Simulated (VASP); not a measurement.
# FrBr (Fm-3m) in VASP: notebook, part 2 of 2

VASP 6.6.1.

### 5 Single point, PBEsol (55.70 Å³/atom)

This run uses another cell than the first one, of 55.70 Å³/atom.

Input file INCAR:

```
SYSTEM = FrBr
PREC     = Accurate       ! precision mode
ENCUT    = 500            ! plane-wave cutoff, eV
EDIFF    = 1E-6           ! SCF threshold, eV
ISMEAR   = 0              ! smearing method
SIGMA    = 0.05           ! smearing width, eV
LREAL    = .False.        ! projectors in reciprocal space
LASPH    = .True.         ! aspherical terms in the spheres
NELM     = 120            ! most SCF steps
ALGO     = Normal         ! electronic algorithm
ISIF     = 2              ! what is computed and relaxed
LWAVE    = .False.        ! write WAVECAR
LCHARG   = .False.        ! write CHGCAR
GGA      = PS             ! functional
NBANDS   = 15             ! bands
GGA_COMPAT= .False.
```

Input file KPOINTS:

```
Automatic mesh
0
Gamma
  4 4 4
  0 0 0
```

Input file POSCAR:

```
FrBr
1.0
    0.0000000000      3.8191007774      3.8191007774
    3.8191007774      0.0000000000      3.8191007774
    3.8191007774      3.8191007774      0.0000000000
Fr Br
1 1
Direct
    0.5000000000      0.5000000000      0.5000000000
    0.0000000000      0.0000000000      0.0000000000
```

Potentials or basis: VASP PAW PBE potentials, release 64 (Fr_sv, Br).

Started as:

```console
cat potpaw_PBE.64/Fr_sv/POTCAR potpaw_PBE.64/Br/POTCAR > POTCAR
mpirun -np 1 vasp_std > vasp.out
```

OUTCAR:

```text
SYSTEM = FrBr
   PREC = Accurate
   ENCUT = 500
   EDIFF = 1E-6
   ISMEAR = 0
   LREAL = .False.
   LASPH = .True.
   NELM = 120
   ISIF = 2
   GGA = PS

 ion  position               nearest neighbor table
   1  0.500  0.500  0.500-
   2  0.000  0.000  0.000-

  LATTYP: Found a face centered cubic cell.
 ALAT       =     7.6382015548

  Lattice vectors:

 A1 = (   0.0000000000,   3.8191007774,   3.8191007774)
 A2 = (   3.8191007774,   0.0000000000,   3.8191007774)
 A3 = (   3.8191007774,   3.8191007774,   0.0000000000)

Analysis of symmetry for initial positions (statically):
=====================================================================
 Subroutine PRICEL returns:
 Original cell was already a primitive cell.

 Routine SETGRP: Setting up the symmetry group for a
 face centered cubic supercell.

 Subroutine GETGRP returns: Found 48 space group operations
 (whereof 48 operations were pure point group operations)
 out of a pool of 48 trial point group operations.

The static configuration has the point symmetry O_h .

Analysis of symmetry for dynamics (positions and initial velocities):
=====================================================================
 Subroutine PRICEL returns:
 Original cell was already a primitive cell.

 Routine SETGRP: Setting up the symmetry group for a
 face centered cubic supercell.

 Subroutine GETGRP returns: Found 48 space group operations
 (whereof 48 operations were pure point group operations)
 out of a pool of 48 trial point group operations.

The dynamic configuration has the point symmetry O_h .

 Subroutine INISYM returns: Found 48 space group operations
 (whereof 48 operations are pure point group operations),
 and found     1 'primitive' translations

----------------------------------------------------------------------------------------

                                     Primitive cell

[... 100 lines left out ...]
   AEXX    =    0.0000 exact exchange contribution
   IVDW    =     0    specifies the selected vdW correction
   LEPSILON=     F    determine dielectric tensor
   LRPA    =     F    only Hartree local field effects (RPA)
 non-spin polarized calculation
 Gauss-broadening in eV      SIGMA  =   0.05
  energy-cutoff  :      500.00
  volume of cell :      111.41
 maximum number of plane-waves:      2840
   NGX = 19   NGY = 19   NGZ = 19

 number of electron      15.9999999 magnetization

 Free energy of the ion-electron system (eV)
  ---------------------------------------------------
  ext. energy  EPLUGINS =         0.00000000
  ---------------------------------------------------
  free energy    TOTEN  =        -6.06298924 eV

  energy without entropy =       -6.06298924  energy(sigma->0) =       -6.06298924

 E-fermi :  -1.5135     XC(G=0):  -6.8684

 val. band max:       -1.7651468140   @ k =   0.5000   0.5000   0.0000
 cond. band min:       1.9041783269   @ k =   0.0000   0.0000   0.0000
 fundamental gap:      3.6693251409
 Fermi energy:        -1.5134881621

 k-point     1 :       0.0000    0.0000    0.0000
  band No.  band energies     occupation
      1     -23.3078      2.00000
      2     -13.7534      2.00000
      3      -7.0076      2.00000
      4      -7.0076      2.00000
      5      -7.0076      2.00000
      6      -1.7708      2.00000
      7      -1.7708      2.00000
      8      -1.7708      2.00000
      9       1.9042      0.00000
     10       4.6860      0.00000
     11       4.6860      0.00000
     12       4.6860      0.00000
     13       5.5028      0.00000
     14       5.5028      0.00000
[... 113 lines left out ...]
      2     -13.7489      2.00000
      3      -7.2204      2.00000
      4      -7.2204      2.00000
      5      -7.0322      2.00000
      6      -2.1270      2.00000
      7      -1.7959      2.00000
      8      -1.7959      2.00000
      9       4.5002      0.00000
     10       4.5002      0.00000
     11       5.3938      0.00000
     12       5.4859      0.00000
     13       7.5363      0.00000
     14       7.8548      0.00000
     15       8.4533      0.00000

------------------------ aborting loop because EDIFF is reached ----------------------------------------

  FORCE on cell =-STRESS in cart. coord.  units (eV):
  Direction    XX          YY          ZZ          XY          YZ          ZX
  --------------------------------------------------------------------------------------
  -------------------------------------------------------------------------------------
  Total       -0.7463984     -0.7463984     -0.7463984      0.0000000     -0.0000000     -0.0000000
  in kB      -10.7341564    -10.7341564    -10.7341564      0.0000000     -0.0000000     -0.0000000
  external PRESSURE =     -10.7341564 kB  Pullay stress =       0.0000000 kB

 VOLUME and BASIS-vectors are now :
 -----------------------------------------------------------------------------
  energy-cutoff  :      500.00
  volume of cell :      111.41
      direct lattice vectors                 reciprocal lattice vectors
     0.000000000  3.819100777  3.819100777    -0.130920871  0.130920871  0.130920871
     3.819100777  0.000000000  3.819100777     0.130920871 -0.130920871  0.130920871
     3.819100777  3.819100777  0.000000000     0.130920871  0.130920871 -0.130920871

 POSITION                                       TOTAL-FORCE (eV/Angst)
 -----------------------------------------------------------------------------------
      3.81910      3.81910      3.81910         0.000000     -0.000000      0.000000
      0.00000      0.00000      0.00000        -0.000000      0.000000     -0.000000
 -----------------------------------------------------------------------------------
    total drift:                                0.000000     -0.000000     -0.000000

  FREE ENERGIE OF THE ION-ELECTRON SYSTEM (eV)
  ---------------------------------------------------
  free  energy   TOTEN  =        -6.0629892438 eV

  energy  without entropy=       -6.0629892438  energy(sigma->0) =       -6.06298924
```

stdout:

```text
POSCAR found type information on POSCAR FrBr
 POSCAR found :  2 types and       2 ions
 scaLAPACK will be used
 -----------------------------------------------------------------------------
|                                                                             |
|                                                                             |
|     You enforced a specific xc type in the INCAR file but a different       |
|     I HOPE YOU KNOW WHAT YOU ARE DOING!                                     |
|                                                                             |
 -----------------------------------------------------------------------------

 LDA part: xc-table for (Slater+PW92), standard interpolation
 POSCAR, INCAR and KPOINTS ok, starting setup
 FFT: planning ... GRIDC
 FFT: planning ... GRID_SOFT
 FFT: planning ... GRID
 WAVECAR not read
 entering main loop
```

It took 8.6 s on 1 thread of Intel Xeon 6975P-C (Granite Rapids), shared host; peak memory 0.24 GiB.

Results:

- Free energy: -6.0630 eV
- Pressure: -1.1 GPa
- Band gap on the k mesh: 3.67 eV (least direct gap 3.67 eV)

Caveat: the PAW data sets were made with another functional, which shifts forces and pressure a little; spin-orbit coupling is left out, which moves the levels of the heavy elements.

### 6 Summary

| cell | gap on the mesh (eV) | pressure (GPa) |
| --- | --- | --- |
| a = 5.187 Å, angles 60.0°, 2 atoms | 3.80 | 0.0 |
| a = 5.219 Å, angles 60.0°, 2 atoms | 3.78 | -0.2 |
| a = 5.309 Å, angles 60.0°, 2 atoms | 3.74 | -0.7 |
| a = 5.401 Å, angles 60.0°, 2 atoms | 3.67 | -1.1 |

Alike in all rows: task single point; level PBEsol; potentials or basis VASP PAW PBE potentials, release 64 (Fr_sv, Br); no spin polarisation; k mesh 4 × 4 × 4; cutoff (eV) 500; smearing gaussian 0.05 eV.

Caveats: the PAW data sets were made with another functional, which shifts forces and pressure a little; spin-orbit coupling is left out, which moves the levels of the heavy elements.

Absolute energies hang on the potentials; compare differences alone.
